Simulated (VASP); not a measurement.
Wanted: the native input for a VASP 6.6.1 run.

```
Task                   : single point
Functional             : PBE
Potentials or basis    : VASP PAW PBE potentials, release 64 (Rb_sv, Th, Si, O)
Cutoff                 : 520 eV
k mesh                 : 4 × 4 × 3
Occupations            : fermi-dirac, width 0.02 eV
Spin                   : no spin polarisation
Dipole correction      : no
Further INCAR settings : LREAL = Auto; ALGO = Normal; EDIFF = 1e-06; NBANDS = 117
```

The structure of Rb2ThSi3O9 lies in POSCAR:

```
Rb2ThSi3O9
1.0
    7.3064000000      0.0000000000      0.0000000000
   -3.6532000000      6.3275280102      0.0000000000
    0.0000000000      0.0000000000     10.6040000000
Rb Th Si O
4 2 6 18
Direct
    0.6666666667      0.3333333333      0.0568902060
    0.3333333333      0.6666666667      0.5568902060
    0.3333333333      0.6666666667      0.9431097940
    0.6666666667      0.3333333333      0.4431097940
    0.0000000000      0.0000000000      0.0000000000
    0.0000000000      0.0000000000      0.5000000000
    0.5991874903      0.7279300434      0.2500000000
    0.8712574469      0.5991874903      0.7500000000
    0.2720699566      0.8712574469      0.2500000000
    0.4008125097      0.2720699566      0.7500000000
    0.1287425531      0.4008125097      0.2500000000
    0.7279300434      0.1287425531      0.7500000000
    0.2490772381      0.9761403561      0.1211781577
    0.2729368820      0.2490772381      0.6211781577
    0.0238596439      0.2729368820      0.1211781577
    0.7509227619      0.0238596439      0.6211781577
    0.7270631180      0.7509227619      0.1211781577
    0.9761403561      0.7270631180      0.6211781577
    0.7509227619      0.0238596439      0.8788218423
    0.7270631180      0.7509227619      0.3788218423
    0.9761403561      0.7270631180      0.8788218423
    0.2490772381      0.9761403561      0.3788218423
    0.2729368820      0.2490772381      0.8788218423
    0.0238596439      0.2729368820      0.3788218423
    0.3865700677      0.4874649199      0.2500000000
    0.8991051478      0.3865700677      0.7500000000
    0.5125350801      0.8991051478      0.2500000000
    0.6134299323      0.5125350801      0.7500000000
    0.1008948522      0.6134299323      0.2500000000
    0.4874649199      0.1008948522      0.7500000000
```

One way to write it, as run:

INCAR

```
SYSTEM = Rb2ThSi3O9
  PREC = Accurate
  ENCUT = 520
  EDIFF = 1E-6
  ISMEAR = -1
  SIGMA = 0.02
  LREAL = Auto
  LASPH = .True.
  NELM = 100
  ALGO = Normal
  ISIF = 2
  LWAVE = .False.
  LCHARG = .False.
  GGA = PE
  NBANDS = 117
  LUSENCCL = .False.
```

KPOINTS

```
regular mesh
0
Gamma
  4 4 3
  0 0 0
```

Potentials or basis: VASP PAW PBE potentials, release 64 (Rb_sv, Th, Si, O).

Run with:

```console
$ cat potpaw_PBE.64/Rb_sv/POTCAR potpaw_PBE.64/Th/POTCAR potpaw_PBE.64/Si/POTCAR potpaw_PBE.64/O/POTCAR > POTCAR
$ mpirun -np 1 vasp_std > vasp.out
```

It gave:

* Pressure: 2.3 GPa
* Largest force: 0.045 eV/Å
* Band gap on the k mesh: 4.65 eV (least direct gap 4.72 eV)

Caveat: spin-orbit coupling is left out, which moves the levels of the heavy elements.

Wall time 58 s on 1 × NVIDIA H100 80GB with 1 thread of AMD EPYC 7R13 Processor (Zen 3), on a shared host, peak memory 1.6 GiB.
